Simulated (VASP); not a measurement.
Input of a VASP 6.6.1 run:

File INCAR:

```
ALGO = Normal
EDIFF = 1E-6
ENCUT = 600
GGA = PE
GGA_COMPAT = False
ISIF = 2
ISMEAR = 0
LASPH = True
LCHARG = True
LELF = True
LREAL = False
LVHAR = True
LWAVE = False
NBANDS = 24
NELM = 120
PREC = Accurate
SIGMA = 0.2
```

Contents of KPOINTS:

```
k-points
0
Gamma
  4 4 3
```

Contents of POSCAR:

```
B3N
1.0
    3.1837077522      0.0000000000      0.0000000000
    0.0000000000      3.1837077522      0.0000000000
    0.0000000000      0.0000000000      6.0037967968
B N
6 2
Direct
    0.0000000000      0.7485341565      0.0000000000
    0.0000000000      0.2514658435      0.0000000000
    0.7485341565      0.0000000000      0.5000000000
    0.2514658435      0.0000000000      0.5000000000
    0.5000000000      0.0000000000      0.0000000000
    0.0000000000      0.5000000000      0.5000000000
    0.5000000000      0.5000000000      0.7500000000
    0.5000000000      0.5000000000      0.2500000000
```

Potentials or basis: VASP PAW PBE potentials, release 64 (B, N).

The run is started by

```console
$ cat potpaw_PBE.64/B/POTCAR potpaw_PBE.64/N/POTCAR > POTCAR
$ mpirun -np 1 vasp_std > vasp.out
```

Question: Estimate the band gap on the k mesh.

Answer: Zero (bands 14 and 15 overlap by 1.43 eV).

Question: What does it give for the largest force?

Answer: 0.008 eV/Å.

Question: Predict the pressure.

Answer: -0.2 GPa.

Forces in eV/Å, atoms in the order of the input:
```
B    0.000 -0.008  0.000
B    0.000  0.008  0.000
B   -0.008  0.000  0.000
B    0.008  0.000  0.000
B    0.000  0.000  0.000
B    0.000  0.000  0.000
N    0.000  0.000  0.000
N    0.000  0.000  0.000
```

Caveat: the k points lie up to 0.49 Å⁻¹ apart, too coarse for converged energies and pressures of a metal.

Run time: the PBE single point behind this (8 atoms in its input) took 26 s of wall time on one MPI rank of Intel Xeon 8481C. The host was shared with other jobs.
